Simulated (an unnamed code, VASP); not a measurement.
# MgBrF: VASP beside the unnamed code

The input POSCAR:

```
MgBrF
1.0
    3.4048684003      0.0000000000      0.0000000000
   -1.7024342001      2.9487025312      0.0000000000
    0.0000000000      0.0000000000     29.3741521600
Mg F Br
1 1 1
Direct
    0.3333333333      0.6666666667      0.3151533568
    0.6666666667      0.3333333333      0.3491493687
    0.6666666667      0.3333333333      0.2548727406
```

INCAR.step1

```
ALGO     = Normal         # electronic algorithm
DIPOL    = 0.5 0.5 0.306
EDIFF    = 1E-4           # SCF threshold, eV
ENCUT    = 520            # plane-wave cutoff, eV
GGA      = PE             # functional
IDIPOL   = 3            
ISMEAR   = 0              # smearing method
LASPH    = True           # aspherical terms in the spheres
LCHARG   = False          # write CHGCAR
LDIPOL   = True         
LREAL    = False          # projectors in reciprocal space
LWAVE    = True           # write WAVECAR
NBANDS   = 15             # bands
NELM     = 80             # most SCF steps
PREC     = Accurate       # precision mode
SIGMA    = 0.01           # smearing width, eV
```

File INCAR.step2:

```
ALGO     = Normal         # electronic algorithm
DIPOL    = 0.5 0.5 0.306
EDIFF    = 1E-6           # SCF threshold, eV
ENCUT    = 520            # plane-wave cutoff, eV
IDIPOL   = 3            
ISIF     = 2              # what is computed and relaxed
ISMEAR   = 0              # smearing method
ISTART   = 1            
LASPH    = True           # aspherical terms in the spheres
LCHARG   = False          # write CHGCAR
LDIPOL   = True         
LMIXTAU  = True         
LREAL    = False          # projectors in reciprocal space
LWAVE    = False          # write WAVECAR
METAGGA  = R2SCAN         # meta-GGA
NBANDS   = 15             # bands
NELM     = 80             # most SCF steps
PREC     = Accurate       # precision mode
SIGMA    = 0.01           # smearing width, eV
```

KPOINTS

```
k-points
0
Gamma
  12 12 1
```

Input for the unnamed code:

```yaml
crystal:
  lattice:
    - [3.4048684003, 0.0, 0.0]
    - [-1.7024342001, 2.9487025312, 0.0]
    - [0.0, 0.0, 29.37415216]
  atoms:
    - { symbol: Mg, position: [0.3333333333, 0.6666666667, 0.3151533568] }
    - { symbol: F, position: [0.6666666667, 0.3333333333, 0.3491493687] }
    - { symbol: Br, position: [0.6666666667, 0.3333333333, 0.2548727406] }
  periodic: [true, true, false]
kpoints:
  mp_grid: { grid: [12, 12, 1] }
  band_path:
    path: [[0.0, 0.0, 0.0], [0.5, 0.0, 0.0], [0.3333333333, 0.3333333333, 0.0]]
    npoints: 1
hamiltonian:
  xc: r2scan
scf:
  occupations: { method: fixed }
  n_extra_bands: 4
output:
  forces: true
  stress: true
  eigenvalues: true
```

Alike in both runs: task single point; functional r2SCAN; k mesh 12 × 12 × 1; no spin polarisation.

|  | VASP | unnamed code |
| --- | --- | --- |
| version | VASP 6.6.1 | unnamed code |
| potentials or method | VASP PAW PBE potentials, release 64 (Mg, F, Br) | plane waves, PAW |
| plane-wave cutoff (eV) | 520 | 500 |
| occupations | gaussian, width 0.01 eV | fixed |
| valence electrons in the cell | 16 | 24 |

VASP gave:

- gap on the k mesh at the Fermi level (eV): 2.52
- rms of the force components (eV/Å): 0.021

**Question.** What did the unnamed code give for the same quantities?

**Answer.** gap on the k mesh at the Fermi level (eV): 2.55; rms of the force components (eV/Å): 0.001.

VASP's potentials were made for PBE, not for r2SCAN. Atom by atom the forces differ by 0.020 eV/Å (rms over components). VASP's potentials hold 16 valence electrons a cell and the unnamed code's 24, so a difference there can come from the potentials and not from the codes.

How long it took:

|  | VASP | unnamed code |
| --- | --- | --- |
| wall time | not given | 8.2 s |
| run on | 1 core | 4 threads |
| processor | Intel Xeon Platinum 8259CL (Skylake/Cascade Lake) | Arm Neoverse V2 |
| launch command | `mpirun -np 1 vasp_std > vasp.out` | `dft run input.yaml --threads 4 --pin off --max-ram 5529MiB --backend cpu --events-out ev --progress --plain --runs-dir out` |

Each run was timed once on a host shared with other jobs, which can slow it. A time includes anything else that the run computed. The unnamed code was a development build. These times show the scale of the cost.
